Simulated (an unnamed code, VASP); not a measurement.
## One calculation of Ag, two programs

File INCAR:

```
PREC = Accurate
ENCUT = 520
EDIFF = 1E-6
ISMEAR = 0
SIGMA = 0.15
LREAL = F
LASPH = T
NELM = 60
ALGO = Fast
ISIF = 2
LWAVE = F
LCHARG = T
GGA = PS
LELF = T
LVHAR = T
NBANDS = 18
```

File KPOINTS:

```
regular mesh
0
Gamma
  22 22 14
```

File POSCAR:

```
Ag
1.0
   -1.6125573273      1.6125573273      1.6125573273
    1.6125573273     -1.6125573273      1.6125573273
    3.2251146547      3.2251146547      0.0000000000
Ag
2
Direct
    0.0109625061     -0.0109625061      0.0000000000
    0.4890374939      0.5109625061      0.5000000000
```

Input for the unnamed code:

```yaml
crystal:
  lattice:
    - [-1.6125573273, 1.6125573273, 1.6125573273]
    - [1.6125573273, -1.6125573273, 1.6125573273]
    - [3.2251146547, 3.2251146547, 0.0]
  atoms:
    - { symbol: Ag, position: [0.0109625061, -0.0109625061, 0.0] }
    - { symbol: Ag, position: [0.4890374939, 0.5109625061, 0.5] }
basis:
  ecutwfc: 420
kpoints:
  mp_grid: { grid: [22, 22, 14] }
hamiltonian:
  xc: pbesol
scf:
  occupations: { method: gaussian, width: 0.15 }
output:
  forces: true
  stress: true
  eigenvalues: true
```

Change from the starting cell: mode 1 (-24.9 1/cm) frozen in, largest displacement +0.050 Å.

Alike in both runs: task single point; functional PBEsol; k mesh 22 × 22 × 14; occupations gaussian, width 0.15 eV; no spin polarisation.

|  | VASP | unnamed code |
| --- | --- | --- |
| version | VASP 6.6.1 | unnamed code |
| potentials or method | VASP PAW PBE potentials, release 64 (Ag) | scalar-relativistic, plane waves, PAW |
| plane-wave cutoff (eV) | 520 | 420 |
| valence electrons in the cell | 22 | 38 |

The unnamed code gave:

* gap on the k mesh at the Fermi level (eV): none
* pressure (GPa): 0.0
* traceless stress, the component that is largest in VASP (GPa): -0.13
* rms of the force components (eV/Å): 0.006

Q: Estimate VASP's values.

A: gap on the k mesh at the Fermi level (eV): none; pressure (GPa): -0.3; traceless stress, the component that is largest in VASP (GPa): -0.14; rms of the force components (eV/Å): 0.007.

VASP's potentials were made for PBE, not for PBEsol. Atom by atom the forces differ by 0.000 eV/Å (rms over components). A gap of «none» marks a metal or a gap that the smearing closes. With one functional, cell and mesh, what is left measures potentials, basis and numerics. VASP's potentials hold 22 valence electrons a cell and the unnamed code's 38, so a difference there can come from the potentials and not from the codes.

Time and hardware:

|  | unnamed code | VASP |
| --- | --- | --- |
| wall time | 8.5 s | not given |
| run on | 2 threads | 1 core |
| processor | Intel Xeon 6975P-C (Granite Rapids) | Intel Xeon Platinum 8259CL (Skylake/Cascade Lake) |
| launch command | `dft run input.yaml --threads 2 --pin off --max-ram 5120MiB --backend cpu --events-out ev --progress --plain --runs-dir out` | `mpirun -np 1 vasp_std > vasp.out` |

Each run was timed once on a shared host, so it is rough. A time includes anything else that the run computed. The unnamed code was a development build. These times show the scale of the cost.
